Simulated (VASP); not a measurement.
Set up this calculation in VASP 6.6.1, as the native input.

```yaml
Task: single point
Functional: PBE
Potentials_or_basis: VASP PAW PBE potentials, release 64 (Pt)
Cutoff: 500 eV
k_mesh: 16 × 16 × 16
Occupations: fermi-dirac, width 0.1 eV
Spin: no spin polarisation
Dipole_correction: no
Further_INCAR_settings: ALGO = Normal; EDIFF = 1e-06; NBANDS = 11
```

The structure of Pt lies in POSCAR:

```
Pt
1.0
   -1.5164683472      1.5164683472      1.5164683472
    1.5164683472     -1.5164683472      1.5164683472
    1.5164683472      1.5164683472     -1.5164683472
Pt
1
Direct
    0.0000000000      0.0000000000      0.0000000000
```

This isn't the form of Pt at room conditions, which is fcc.

One way to write it, as run:

INCAR

```
PREC = Accurate
ENCUT = 500
EDIFF = 1E-6
ISMEAR = -1
SIGMA = 0.1
LREAL = False
LASPH = True
NELM = 120
ALGO = Normal
ISIF = 2
LWAVE = False
LCHARG = False
GGA = PE
NBANDS = 11
GGA_COMPAT = False
```

KPOINTS

```
regular mesh
0
Gamma
  16 16 16
```

Potentials or basis: VASP PAW PBE potentials, release 64 (Pt).

Launch:

```bash
$ cat potpaw_PBE.64/Pt/POTCAR > POTCAR
$ mpirun -np 1 vasp_std > vasp.out
```

Results of the run:

```yaml
Pressure: 42.2 GPa
Band_gap_on_the_k_mesh: zero (bands 5 and 6 overlap by 2.66 eV)
```

Caveat: the cell stands under pressure; spin-orbit coupling is left out, which moves the levels of the heavy elements.

Wall time 18 s on 1 thread of Intel Xeon 8481C, with other jobs on the host, peak memory 0.14 GiB.
